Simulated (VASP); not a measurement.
# Ag (P6_3/mmc) in VASP: a series of runs

The runs below take Ag through single point, with PBEsol.

All numbers are computed with VASP 6.6.1; they aren't measurements. Logs are shortened: lines on timing, memory, paths and dates and some standing lists are left out, and cuts for length are marked.

## Step 1: The cell of the first run

It takes space group P6_3/mmc (No. 194, hexagonal). Conventional cell: a = 2.638 Å, b = 2.638 Å, c = 4.315 Å, α = 90.00°, β = 90.00°, γ = 120.00°. Within 3.5 Å of Ag (site symmetry -6m2) lie 12 Ag at 2.64 Å.

This isn't the form of Ag at room conditions, which is fcc.

## Step 2: Single point, PBEsol (strain -0.080 along x and y, -0.080 along z)

File INCAR:

```
SYSTEM = Ag
ALGO = Fast
EDIFF = 1E-6
ENCUT = 520
GGA = PS
ISIF = 2
ISMEAR = 0
LASPH = .TRUE.
LCHARG = .FALSE.
LREAL = .FALSE.
LWAVE = .FALSE.
NBANDS = 18
NELM = 100
PREC = Accurate
SIGMA = 0.15
```

File KPOINTS:

```
k-points
0
G
  24 24 14
  0 0 0
```

File POSCAR:

```
Ag
1.0
    2.6376976549      0.0000000000      0.0000000000
   -1.3188488275      2.2843131767      0.0000000000
    0.0000000000      0.0000000000      4.3154577346
Ag
2
Direct
    0.3333333333      0.6666666667      0.2500000000
    0.6666666667      0.3333333333      0.7500000000
```

Potentials or basis: VASP PAW PBE potentials, release 64 (Ag).

Launch:

```
$ cat potpaw_PBE.64/Ag/POTCAR > POTCAR
$ mpirun -np 1 vasp_std > vasp.out
```

OUTCAR:

```text
SYSTEM = Ag
   EDIFF = 1E-6
   ENCUT = 520
   GGA = PS
   ISIF = 2
   ISMEAR = 0
   LASPH = .TRUE.
   LREAL = .FALSE.
   NELM = 100
   PREC = Accurate

 ion  position               nearest neighbor table
   1  0.333  0.667  0.250-   2 2.64   2 2.64   2 2.64   2 2.64   2 2.64   2 2.64
   2  0.667  0.333  0.750-   1 2.64   1 2.64   1 2.64   1 2.64   1 2.64   1 2.64

  LATTYP: Found a hexagonal cell.
 ALAT       =     2.6376976549
 C/A-ratio  =     1.6360698985

  Lattice vectors:

 A1 = (   2.6376976549,   0.0000000000,   0.0000000000)
 A2 = (  -1.3188488275,   2.2843131767,   0.0000000000)
 A3 = (   0.0000000000,   0.0000000000,   4.3154577346)

Analysis of symmetry for initial positions (statically):
=====================================================================
 Subroutine PRICEL returns:
 Original cell was already a primitive cell.

 Routine SETGRP: Setting up the symmetry group for a
 hexagonal supercell.

 Subroutine GETGRP returns: Found 24 space group operations
 (whereof 12 operations were pure point group operations)
 out of a pool of 24 trial point group operations.

The static configuration has the point symmetry D_3d.
 The point group associated with its full space group is D_6h.

Analysis of symmetry for dynamics (positions and initial velocities):
=====================================================================
 Subroutine PRICEL returns:
 Original cell was already a primitive cell.

 Routine SETGRP: Setting up the symmetry group for a
 hexagonal supercell.

 Subroutine GETGRP returns: Found 24 space group operations
 (whereof 12 operations were pure point group operations)
 out of a pool of 24 trial point group operations.

The dynamic configuration has the point symmetry D_3d.
 The point group associated with its full space group is D_6h.

 Subroutine INISYM returns: Found 24 space group operations
 (whereof 12 operations are pure point group operations),
 and found     1 'primitive' translations

----------------------------------------------------------------------------------------

                                     Primitive cell

  volume of cell :      26.0020

  direct lattice vectors                    reciprocal lattice vectors
     2.637697655  0.000000000  0.000000000     0.379118508  0.218884173  0.000000000
    -1.318848828  2.284313177  0.000000000     0.000000000  0.437768346  0.000000000
     0.000000000  0.000000000  4.315457735     0.000000000  0.000000000  0.231725129

  length of vectors
     2.637697655  2.637697655  4.315457735     0.437768346  0.437768346  0.231725129

  position of ions in fractional coordinates (direct lattice)
     0.333333333  0.666666667  0.250000000
     0.666666667  0.333333333  0.750000000

  ion indices of the primitive-cell ions
   primitive index   ion index
                 1           1
                 2           2

----------------------------------------------------------------------------------------

 KPOINTS: k-points

Automatic generation of k-mesh.
 Grid dimensions read from file:
 generate k-points for:   24   24   14

 Generating k-lattice:

  Cartesian coordinates                     Fractional coordinates (reciprocal lattice)
     0.015796605  0.009120174  0.000000000     0.041666667  0.000000000  0.000000000
     0.000000000  0.018240348  0.000000000     0.000000000  0.041666667  0.000000000
     0.000000000  0.000000000  0.016551795     0.000000000  0.000000000  0.071428571

  Length of vectors
     0.018240348  0.018240348  0.016551795

  Shift w.r.t. Gamma in fractional coordinates (k-lattice)
     0.000000000  0.000000000  0.000000000

 Subroutine IBZKPT returns following result:
 ===========================================

 Found    488 irreducible k-points:

 Following reciprocal coordinates:
            Coordinates               Weight
  0.000000  0.000000  0.000000      1.000000
  0.041667  0.000000  0.000000      6.000000
  0.083333  0.000000  0.000000      6.000000
  0.125000  0.000000  0.000000      6.000000
  0.166667  0.000000  0.000000      6.000000
  0.208333  0.000000  0.000000      6.000000
[... 16 lines left out ...]
  0.416667  0.041667  0.000000     12.000000
  0.458333  0.041667  0.000000     12.000000
 [... further k-points ...]
   k-points           NKPTS =    488   k-points in BZ     NKDIM =    488   number of bands    NBANDS=     18
   number of dos      NEDOS =    301   number of ions     NIONS =      2
   total plane-waves  NPLWV =  12800
   dimension x,y,z NGX =    20 NGY =   20 NGZ =   32
   dimension x,y,z NGXF=    40 NGYF=   40 NGZF=   64
   ions per type =               2
   NGX,Y,Z   is equivalent  to a cutoff of  12.61, 12.61, 12.33 a.u.
   NGXF,Y,Z  is equivalent  to a cutoff of  25.21, 25.21, 24.65 a.u.
 SYSTEM =  Ag
   PREC   = accura    normal or accurate (medium, high low for compatibility)
   ISTART =      0    job   : 0-new  1-cont  2-samecut
   ICHARG =      2    charge: 1-file 2-atom 10-const
   ISPIN  =      1    spin polarized calculation?
   LNONCOLLINEAR =      F non collinear calculations
   LSORBIT =      F    spin-orbit coupling
   LASPH  =      T    aspherical Exc in radial PAW
   ENCUT  =  520.0 eV  38.22 Ry    6.18 a.u.   4.90  4.90  8.02*2*pi/ulx,y,z
   NELM   =    100;   NELMIN=  2; NELMDL= -5     # of ELM steps
   EDIFF  = 0.1E-05   stopping-criterion for ELM
   LREAL  =      F    real-space projection
   EDIFFG = 0.1E-04   stopping-criterion for IOM
   NSW    =      0    number of steps for IOM
   IBRION =     -1    ionic relax: 0-MD 1-quasi-New 2-CG
   NFREE  =      0    steps in history (QN), initial steepest desc. (CG)
   ISIF   =      2    stress and relaxation
   ISYM   =      2    0-nonsym 1-usesym 2-fastsym
   POTIM  = 0.5000    time-step for ionic-motion
   TEBEG  =    0.0;   TEEND  =   0.0 temperature during run
   PSTRESS=    0.0 pullay stress
   NELECT =      22.0000    total number of electrons
   NUPDOWN=      -1.0000    fix difference up-down
   EMIN   =  10.00;   EMAX   =-10.00  energy-range for DOS
   EFERMI =   0.00;   METHOD = LEGACY
   ISMEAR =     0;   SIGMA  =   0.15  broadening in eV -4-tet -1-fermi 0-gaus
   EFERMI_NEDOS =   21; number of points for ismear=-14 and -15
   IALGO  =     68    algorithm
   IMIX   =      4    mixing-type and parameters
     AMIX     =   0.40;   BMIX     =  1.00
     AMIX_MAG =   1.60;   BMIX_MAG =  1.00
  volume/ion in A,a.u.               =      13.00        87.74
  Fermi-wavevector in a.u.,A,eV,Ry     =   1.548388  2.926030 32.620054  2.397506
  Thomas-Fermi vector in A             =   2.653346
   LORBIT       =      0    0 simple, 1 ext, 2 COOP (PROOUT), +10 PAW based schemes
   GGA     = PS    functional components
   LHFCALC =     F    Hartree Fock is set to
   AEXX    =    0.0000 exact exchange contribution
   IVDW    =     0    specifies the selected vdW correction
   LEPSILON=     F    determine dielectric tensor
   LRPA    =     F    only Hartree local field effects (RPA)
 non-spin polarized calculation
 RMM-DIIS sequential band-by-band and
 Gauss-broadening in eV      SIGMA  =   0.15
  energy-cutoff  :      520.00
  volume of cell :       26.00
 maximum number of plane-waves:       729
 NGX is ok and might be reduce to    20

 number of electron      22.0000002 magnetization

 Free energy of the ion-electron system (eV)
  ---------------------------------------------------
  ext. energy  EPLUGINS =         0.00000000
  ---------------------------------------------------
  free energy    TOTEN  =        -5.58529096 eV

  energy without entropy =       -5.57961628  energy(sigma->0) =       -5.58245362

 E-fermi :  12.7180     XC(G=0): -14.1049

 val. band max:       12.6992921758   @ k =   0.4167   0.0417   0.5000
 cond. band min:      12.7252530811   @ k =   0.4583   0.0417   0.4286
 fundamental gap:      0.0259609054
 Fermi energy:        12.7180316778

 k-point     1 :       0.0000    0.0000    0.0000
  band No.  band energies     occupation
      1       2.5644      2.00000
      2       4.1590      2.00000
      3       6.6109      2.00000
      4       6.7565      2.00000
      5       6.7565      2.00000
      6       7.1529      2.00000
[... 10 lines left out ...]
     17      34.3350      0.00000
     18      34.3350      0.00000

 k-point     2 :       0.0417    0.0000    0.0000
  band No.  band energies     occupation
      1       2.6256      2.00000
      2       4.2005      2.00000
      3       6.5437      2.00000
      4       6.7966      2.00000
      5       6.8175      2.00000
      6       7.1340      2.00000
[... 10 lines left out ...]
     17      33.8195      0.00000
     18      33.8578      0.00000

 k-point     3 :       0.0833    0.0000    0.0000
  band No.  band energies     occupation
      1       2.8060      2.00000
      2       4.3191      2.00000
      3       6.4177      2.00000
      4       6.9157      2.00000
      5       6.9238      2.00000
      6       7.0910      2.00000
[... 10 lines left out ...]
     17      32.7877      0.00000
     18      33.3086      0.00000

 k-point     4 :       0.1250    0.0000    0.0000
  band No.  band energies     occupation
      1       3.0945      2.00000
      2       4.4944      2.00000
      3       6.2743      2.00000
      4       6.9468      2.00000
      5       7.1094      2.00000
      6       7.1500      2.00000
[... 10 lines left out ...]
     17      31.6417      0.00000
     18      33.0705      0.00000

 k-point     5 :       0.1667    0.0000    0.0000
  band No.  band energies     occupation
      1       3.4689      2.00000
      2       4.6845      2.00000
      3       6.1508      2.00000
      4       6.8704      2.00000
      5       6.8894      2.00000
      6       7.3625      2.00000
[... 10 lines left out ...]
     17      31.5981      0.00000
     18      31.9352      0.00000

 k-point     6 :       0.2083    0.0000    0.0000
  band No.  band energies     occupation
      1       3.8870      2.00000
      2       4.8187      2.00000
      3       6.1134      2.00000
      4       6.4406      2.00000
      5       6.8100      2.00000
      6       7.2433      2.00000
[... 10 lines left out ...]
     17      30.8700      0.00000
     18      31.8503      0.00000

 k-point     7 :       0.2500    0.0000    0.0000
  band No.  band energies     occupation
      1       4.2739      2.00000
      2       4.8373      2.00000
      3       6.0070      2.00000
      4       6.2311      2.00000
      5       6.8115      2.00000
      6       7.0997      2.00000
[... 10 lines left out ...]
     17      30.9407      0.00000
     18      31.6865      0.00000

 k-point     8 :       0.2917   -0.0000    0.0000
  band No.  band energies     occupation
      1       4.5124      2.00000
      2       4.7892      2.00000
      3       5.6194      2.00000
      4       6.5093      2.00000
      5       6.8940      2.00000
      6       6.9648      2.00000
[... 10 lines left out ...]
     17      30.3536      0.00000
     18      31.2740      0.00000
[... 229 lines left out ...]
     17      30.9250      0.00000
     18      31.4690      0.00000

 k-point    20 :       0.2917    0.0417    0.0000
  band No.  band energies     occupation
      1       4.5788      2.00000
      2       4.8196      2.00000
      3       5.4437      2.00000
      4       6.6207      2.00000
      5       6.8580      2.00000
      6       6.9659      2.00000
[... 10 lines left out ...]
     17      29.8001      0.00000
     18      30.9638      0.00000

 k-point    21 :       0.3333    0.0417    0.0000
  band No.  band energies     occupation
      1       4.4857      2.00000
      2       4.8478      2.00000
      3       5.1527      2.00000
      4       6.7594      2.00000
      5       7.0209      2.00000
      6       7.1164      2.00000
[... 10 lines left out ...]
     17      28.3381      0.00000
     18      30.4275      0.00000

 k-point    22 :       0.3750    0.0417    0.0000
  band No.  band energies     occupation
      1       4.3695      2.00000
      2       4.8412      2.00000
      3       4.9307      2.00000
      4       6.6838      2.00000
      5       7.1668      2.00000
      6       7.2566      2.00000
[... 10 lines left out ...]
     17      26.8869      0.00000
     18      29.9653      0.00000

 k-point    23 :       0.4167    0.0417    0.0000
  band No.  band energies     occupation
      1       4.2808      2.00000
      2       4.7811      2.00000
      3       4.8178      2.00000
      4       6.6327      2.00000
      5       7.0982      2.00000
      6       7.3646      2.00000
[... 10 lines left out ...]
     17      25.6452      0.00000
     18      29.6352      0.00000

 k-point    24 :       0.4583    0.0417    0.0000
  band No.  band energies     occupation
      1       4.2338      2.00000
      2       4.7058      2.00000
      3       4.8008      2.00000
      4       6.6070      2.00000
      5       7.0628      2.00000
      6       7.4221      2.00000
[... 10 lines left out ...]
     17      25.0961      0.00000
     18      29.4649      0.00000

 [... further k-points ...]
[... 5 lines left out ...]
  --------------------------------------------------------------------------------------
  -------------------------------------------------------------------------------------
  Total        9.4953583      9.4953583      9.5843918     -0.0000000     -0.0000000      0.0000000
  in kB      585.0788672    585.0788672    590.5648804     -0.0000000     -0.0000000      0.0000000
  external PRESSURE =     586.9075383 kB  Pullay stress =       0.0000000 kB

 VOLUME and BASIS-vectors are now :
 -----------------------------------------------------------------------------
  energy-cutoff  :      520.00
  volume of cell :       26.00
      direct lattice vectors                 reciprocal lattice vectors
     2.637697655  0.000000000  0.000000000     0.379118508  0.218884173  0.000000000
    -1.318848828  2.284313177  0.000000000     0.000000000  0.437768346  0.000000000
     0.000000000  0.000000000  4.315457735     0.000000000  0.000000000  0.231725129

 POSITION                                       TOTAL-FORCE (eV/Angst)
 -----------------------------------------------------------------------------------
     -0.00000      1.52288      1.07886        -0.000000      0.000000      0.000000
      1.31885      0.76144      3.23659         0.000000      0.000000      0.000000
 -----------------------------------------------------------------------------------
    total drift:                               -0.000000      0.000000     -0.000000

  FREE ENERGIE OF THE ION-ELECTRON SYSTEM (eV)
  ---------------------------------------------------
  free  energy   TOTEN  =        -5.5852909633 eV

  energy  without entropy=       -5.5796162770  energy(sigma->0) =       -5.58245362
```

Run time: 3.1 min. Hardware: 1 thread of Intel Xeon Platinum 8259CL at 2.50GHz (Skylake/Cascade Lake), shared host; peak memory 0.29 GiB.

Results:

* Free energy: -5.5853 eV
* Pressure: 58.7 GPa
* Band gap on the k mesh: zero (bands 11 and 12 overlap by 8.78 eV)

Stress tensor (GPa, compression positive):
```
58.51  0.00  0.00
 0.00 58.51  0.00
 0.00  0.00 59.06
```

Caveat: the cell differs from its parent crystal (strain -0.080 along x and y, -0.080 along z); the cell stands under pressure; the PAW data sets were made with another functional, which shifts forces and pressure a little.

## Step 3: Single point, PBEsol (strain -0.080 along x and y, -0.040 along z)

File INCAR:

```
SYSTEM = Ag
PREC = Accurate
ENCUT = 520
EDIFF = 1E-6
ISMEAR = 0
SIGMA = 0.15
LREAL = .False.
LASPH = .True.
NELM = 60
ALGO = Fast
ISIF = 2
LWAVE = .False.
LCHARG = .False.
GGA = PS
NBANDS = 18
```

File KPOINTS:

```
Automatic mesh
0
Gamma
  24 24 14
  0 0 0
```

POSCAR, as its differences from that of step 2:

```diff
@@ -4,3 +4,3 @@
    -1.3188488275      2.2843131767      0.0000000000
-    0.0000000000      0.0000000000      4.3154577346
+    0.0000000000      0.0000000000      4.5030863317
 Ag
```

Potentials or basis: VASP PAW PBE potentials, release 64 (Ag).

Launch:

```
$ cat potpaw_PBE.64/Ag/POTCAR > POTCAR
$ mpirun -np 1 vasp_std > vasp.out
```

Run time: 3.2 min. Hardware: 1 thread of Intel Xeon Platinum 8259CL at 2.50GHz (Skylake/Cascade Lake), shared host; peak memory 0.3 GiB.

It converged, with:

```yaml
Free_energy: -5.9153 eV
Pressure: 43.7 GPa
Band_gap_on_the_k_mesh: zero (bands 11 and 12 overlap by 8.75 eV)
```

Stress tensor (GPa, compression positive):
```
47.66  0.00  0.00
 0.00 47.66  0.00
 0.00  0.00 35.64
```

Levels at points of the mesh, in eV from the Fermi level:
| k point | band 7 | band 8 | band 9 | band 10 | band 11 | band 12 | band 13 | band 14 | band 15 | band 16 |
| --- | --- | --- | --- | --- | --- | --- | --- | --- | --- | --- |
| (0.00, 0.00, 0.00) | -5.43 | -4.61 | -4.61 | -3.33 | -3.33 | -1.61 | 4.30 | 16.31 | 17.35 | 18.73 |
| (0.50, 0.00, 0.00) | -4.53 | -3.14 | -2.95 | -2.79 | 0.16 | 2.29 | 7.79 | 7.88 | 11.29 | 11.72 |
| (0.00, 0.00, 0.50) | -5.76 | -5.76 | -3.77 | -3.77 | -3.77 | -3.77 | 11.85 | 11.85 | 16.81 | 16.81 |
| (0.50, 0.00, 0.50) | -3.49 | -3.49 | -2.85 | -2.85 | 0.44 | 0.44 | 6.17 | 6.17 | 14.75 | 14.75 |

Caveat: the cell differs from its parent crystal (strain -0.080 along x and y, -0.040 along z); the stress differs along the axes, from 36 to 48 GPa; the PAW data sets were made with another functional, which shifts forces and pressure a little.

(Part 1 of 3 ends here.)

The gap in the log of VASP goes by the Fermi energy; the results here count the filled bands.